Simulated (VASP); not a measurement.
Input of a VASP 6.6.1 run:

Contents of INCAR:

```
SYSTEM = C
PREC     = Accurate       ! precision mode
ENCUT    = 520            ! plane-wave cutoff, eV
EDIFF    = 1E-6           ! SCF threshold, eV
ISMEAR   = -1             ! smearing method
SIGMA    = 0.1            ! smearing width, eV
LREAL    = .False.        ! projectors in reciprocal space
LASPH    = .True.         ! aspherical terms in the spheres
NELM     = 200            ! most SCF steps
ALGO     = Normal         ! electronic algorithm
ISIF     = 2              ! what is computed and relaxed
LWAVE    = .False.        ! write WAVECAR
LCHARG   = .False.        ! write CHGCAR
ISPIN    = 2              ! spin polarisation
MAGMOM   = 2              ! initial moments
LORBIT   = 11             ! projections on sites
GGA      = PE             ! functional
NBANDS   = 12             ! bands
GGA_COMPAT= .False.
```

Contents of KPOINTS:

```
regular mesh
0
Gamma
  1 1 1
  0 0 0
```

The input POSCAR:

```
C
1.0
   10.0000000000      0.0000000000      0.0000000000
    0.0000000000     10.0000000000      0.0000000000
    0.0000000000      0.0000000000     10.0000000000
C
1
Direct
    0.0000000000      0.0000000000      0.0000000000
```

Potentials or basis: VASP PAW PBE potentials, release 64 (C).

Run with:

```sh
$ cat potpaw_PBE.64/C/POTCAR > POTCAR
$ mpirun -np 1 vasp_gam > vasp.out
```

Q: Estimate the site moments.

A: C +0.99 μB.

Q: Predict the net moment.

A: 2.00 μB per cell.

Run time: the PBE single point behind this took 83 s (wall time) on one MPI rank of Intel Xeon 6975P-C (Granite Rapids). The host was shared with other jobs, which can slow a run.
